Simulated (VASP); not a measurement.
Input of a VASP 6.6.1 run:

INCAR

```
SYSTEM = SnGe7
PREC = Accurate
ENCUT = 520
EDIFF = 1E-7
ISMEAR = 0
SIGMA = 0.01
LREAL = Auto
LASPH = .True.
NELM = 100
ALGO = Normal
ISIF = 2
LWAVE = .False.
LCHARG = .False.
NBANDS = 246
KPAR = 8
```

The input KPOINTS:

```
Automatic mesh
0
Gamma
  3 3 3
  0.5 0.5 0.5
```

Contents of POSCAR:

```
SnGe7
1.0
   -5.7318054067      5.7301051667      5.7301118313
    5.7325533149     -5.7313984618      5.7321530346
    5.7309937707      5.7305868258     -5.7314051264
Ge Sn
28 4
Direct
   -0.0090961928     -0.0128155381     -0.0091288008
   -0.0037409234     -0.0149938849      0.7468061849
   -0.0001118022      0.2376837074      0.4915300632
   -0.0004243118      0.5050941577      0.2370995197
   -0.0034779801      0.7464107002     -0.0007777589
   -0.0011390877      0.7525389848      0.2480065610
    0.2479867821     -0.0064970882      0.5001143381
    0.2513424029      0.0023261770      0.7534615652
    0.2517820693      0.2429980469      0.5083399580
    0.2630584535      0.5144991651      0.0073085741
    0.2524130108      0.5137969651      0.2472486687
    0.2523975348      0.7577912057      0.0074525610
    0.2510165552      0.7623881117      0.7639455473
    0.5048634776      0.0031298449      0.2526048860
    0.4974964088      0.0022556237      0.4973866486
    0.5024027513      0.2512835554      0.0020541262
    0.5092150397      0.2485372838      0.2487543749
    0.5050466195      0.5010929398      0.0061681460
    0.4987436561      0.4892989663      0.7547464469
    0.5018672156      0.7562324909      0.4909586165
    0.7592650890      0.0099308913      0.0084278109
    0.7501974250     -0.0043465459      0.2478469076
    0.7494617261      0.2521906150     -0.0012067160
    0.7369915343      0.2480426412      0.7477562267
    0.7383749654      0.4986377360      0.4999309756
    0.7457384111      0.4973608688      0.7506913068
    0.7521473543      0.7490042416      0.2489463407
    0.7466857166      0.7465234032      0.4939739521
   -0.0009964441      0.2483565537      0.7534325065
   -0.0008276356      0.5009225099      0.4975791271
    0.2508841667      0.2506401292      0.2487412553
    0.5004360121      0.7496855407      0.7498000800
```

Potentials or basis: VASP PAW LDA potentials, release 64 (Ge_d, Sn_d).

Launch:

```console
$ cat potpaw_LDA.64/Ge_d/POTCAR potpaw_LDA.64/Sn_d/POTCAR > POTCAR
$ mpirun -np 8 vasp_std > vasp.out
```

Question: Predict the largest force.

Answer: 0.005 eV/Å.

Question: Predict the band gap on the k mesh.

Answer: 0.25 eV (least direct gap 0.84 eV).

Question: What does it give for the pressure?

Answer: 0.1 GPa.

Forces on the atoms (eV/Å):
```
Ge   0.001  0.000  0.001
Ge   0.000 -0.001  0.001
Ge   0.001 -0.002  0.001
Ge  -0.001  0.001 -0.002
Ge  -0.002  0.000  0.000
Ge   0.002  0.000  0.001
Ge  -0.001  0.001 -0.002
Ge   0.001 -0.002  0.004
Ge  -0.001 -0.001  0.003
Ge  -0.003 -0.002  0.001
Ge   0.000  0.001 -0.003
Ge   0.001  0.000 -0.001
Ge  -0.002  0.001 -0.001
Ge  -0.001  0.001  0.000
Ge   0.000 -0.001  0.001
Ge  -0.001 -0.001  0.000
Ge  -0.001 -0.001 -0.001
Ge   0.000  0.000 -0.001
Ge   0.001 -0.002  0.001
Ge   0.001  0.002  0.000
Ge   0.001 -0.001  0.001
Ge   0.000 -0.002 -0.002
Ge   0.000  0.001 -0.001
Ge  -0.001  0.001  0.001
Ge   0.001  0.002  0.000
Ge   0.000  0.000  0.003
Ge   0.001  0.000  0.001
Ge  -0.001 -0.001  0.000
Sn   0.001  0.000 -0.001
Sn   0.000  0.005 -0.002
Sn   0.003  0.001 -0.001
Sn  -0.001  0.000 -0.001
```

Caveat: spin-orbit coupling is left out, which moves the levels of the heavy elements; a shifted mesh leaves out Γ, where band edges can lie. A k mesh can miss the band edges.

The LDA single point behind this (32 atoms in its input) took 42 min of wall time on 8 MPI ranks of Intel Xeon Platinum 8259CL (Skylake/Cascade Lake). The host was shared with other jobs, which can slow a run.
